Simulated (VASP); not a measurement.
Here is a VASP 6.6.1 calculation.

INCAR

```
SYSTEM = Al3W4O16
ALGO     = Normal         ! electronic algorithm
EDIFF    = 1E-6           ! SCF threshold, eV
ENCUT    = 520            ! plane-wave cutoff, eV
GGA      = PE             ! functional
GGA_COMPAT= .False.      
ISIF     = 2              ! what is computed and relaxed
ISMEAR   = -1             ! smearing method
LASPH    = .True.         ! aspherical terms in the spheres
LCHARG   = .False.        ! write CHGCAR
LREAL    = .False.        ! projectors in reciprocal space
LWAVE    = .False.        ! write WAVECAR
NBANDS   = 98             ! bands
NELM     = 120            ! most SCF steps
PREC     = Accurate       ! precision mode
SIGMA    = 0.05           ! smearing width, eV
```

Contents of KPOINTS:

```
k-points
0
Gamma
  3 3 2
  0 0 0
```

POSCAR

```
Al3W4O16
1.0
    4.5459190000      2.8596840000      0.0000000000
    4.5459190000     -2.8596840000      0.0000000000
    0.3638140000      0.0000000000     -9.0975940000
Al W O
3 4 16
Direct
    0.2337289721      0.2541592014      0.2450727082
    0.7395420128      0.7323065980      0.2433728082
    0.1200180299      0.4063150473      0.7336921168
    0.7146752346      0.2327093950     -0.0130582877
    0.2351147894      0.7628409297     -0.0037378014
    0.7345128821      0.2158195579      0.4743239806
    0.3902287688      0.8431344045      0.5855984560
    0.4070917979      0.8922541445      0.3815454943
    0.0735127830      0.5839719806      0.1399190819
    0.5671105914      0.0720331632      0.1477025684
    0.9049499829      0.4033753334      0.3510834843
    0.0744284466      0.0876827083      0.1125157926
    0.8875713931      0.9022960969      0.3835788891
    0.4265153503      0.3788929556      0.3734465398
    0.5684916318      0.5883060589      0.1105328508
    0.3580873892      0.8775944397      0.8327098351
    0.1973916705      0.6450449777      0.6235005651
    0.5517028336      0.1228869224      0.6322313350
    0.8821959723      0.3897635917      0.8701997473
    0.0661769363      0.1719225361      0.6122498982
    0.8689184395      0.8888367242      0.8974624500
    0.3629612014      0.3881881146      0.8884513862
    0.7309386479      0.5962961490      0.6212188629
```

Potentials or basis: VASP PAW PBE potentials, release 64 (Al, W_sv, O).

Command:

```sh
$ cat potpaw_PBE.64/Al/POTCAR potpaw_PBE.64/W_sv/POTCAR potpaw_PBE.64/O/POTCAR > POTCAR
$ mpirun -np 1 vasp_std > vasp.out
```

What does it give for the largest force?

0.547 eV/Å.

What does it give for the pressure?

11.8 GPa.

Estimate the band gap on the k mesh.

zero (an odd number of electrons rules out a gap without spin polarisation).

Stress tensor (GPa, compression positive):
```
 9.97 -3.30  1.81
-3.30 20.49  2.07
 1.81  2.07  5.05
```

Caveat: the k points lie up to 0.43 Å⁻¹ apart, too coarse for converged energies and pressures of a metal; spin-orbit coupling is left out, which moves the levels of the heavy elements; an odd number of electrons without spin polarisation forces a metal; a magnetic or distorted state may lie lower.

The PBE single point behind this (23 atoms in its input) took 7.7 min on one MPI rank of virtual AMD Turin. The host was shared with other jobs.
